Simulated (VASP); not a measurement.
Set up this calculation in VASP 6.6.1, as the native input.

```yaml
Task: single point
Functional: r2SCAN
Potentials_or_basis: VASP PAW PBE potentials, release 64 (Ga_d, As)
Cutoff: 550 eV
k_mesh: 8 × 8 × 8
Occupations: gaussian, width 0.01 eV
Spin: non-collinear spin, zero start, spin-orbit coupling
Starting_moments: "[[0.0, 0.0, 0.0], [0.0, 0.0, 0.0]] μB"
Dipole_correction: no
Further_INCAR_settings: ALGO = Normal; EDIFF = 1e-06; NBANDS = 30
```

Crystal: GaAs.

```xyz
2
Lattice="0.0218 2.8261 2.8043 2.8261 0.0218 2.8043 2.8479 2.8479 0.0000" Properties=species:S:1:pos:R:3 pbc="T T T"
Ga    0.0000    0.0000    0.0060
As    1.4239    1.4239    1.3962
```

The input as run:

POSCAR

```
GaAs
1.0
    0.0217840814      2.8260954978      2.8043114163
    2.8260954978      0.0217840814      2.8043114163
    2.8478795792      2.8478795792      0.0000000000
Ga As
1 1
Direct
    0.0010693455      0.0010693455     -0.0010693455
    0.2489306545      0.2489306545      0.2510693455
```

INCAR.step1

```
SYSTEM = GaAs
PREC = Accurate
ENCUT = 550
ISMEAR = 0
SIGMA = 0.01
LREAL = .False.
LASPH = .True.
NELM = 200
LNONCOLLINEAR = .True.
MAGMOM = 0 0 0 0 0 0
LSORBIT = .True.
GGA_COMPAT = .False.
NBANDS = 30
GGA = PE
ALGO = Normal
EDIFF = 1E-5
LWAVE = .True.
LCHARG = .False.
```

INCAR.step2

```
SYSTEM = GaAs
PREC = Accurate
ENCUT = 550
EDIFF = 1E-6
ISMEAR = 0
SIGMA = 0.01
LREAL = .False.
LASPH = .True.
NELM = 200
ALGO = Normal
ISIF = 2
LWAVE = .False.
LCHARG = .False.
LNONCOLLINEAR = .True.
MAGMOM = 0 0 0 0 0 0
LORBIT = 11
LSORBIT = .True.
GGA_COMPAT = .False.
LORBMOM = .True.
METAGGA = R2SCAN
LMIXTAU = .True.
NBANDS = 30
ISTART = 1
```

KPOINTS

```
Automatic mesh
0
Gamma
  8 8 8
  0 0 0
```

Potentials or basis: VASP PAW PBE potentials, release 64 (Ga_d, As).

Command:

```sh
$ cat potpaw_PBE.64/Ga_d/POTCAR potpaw_PBE.64/As/POTCAR > POTCAR
$ cp INCAR.step1 INCAR
$ mpirun -np 1 vasp_ncl > vasp.out
$ cp INCAR.step2 INCAR
$ mpirun -np 1 vasp_ncl > vasp.out
```

It gave:

The pressure is 1.2 GPa, the net moment is 0.00 μB per cell and the valence electrons inside the program's atomic spheres are Ga 11.65; As 2.88.

Caveat: the PAW data sets were made with another functional, which shifts forces and pressure a little.

Wall time 86 min on 1 thread of Intel Xeon 8259CL (shared host), peak memory 0.58 GiB.
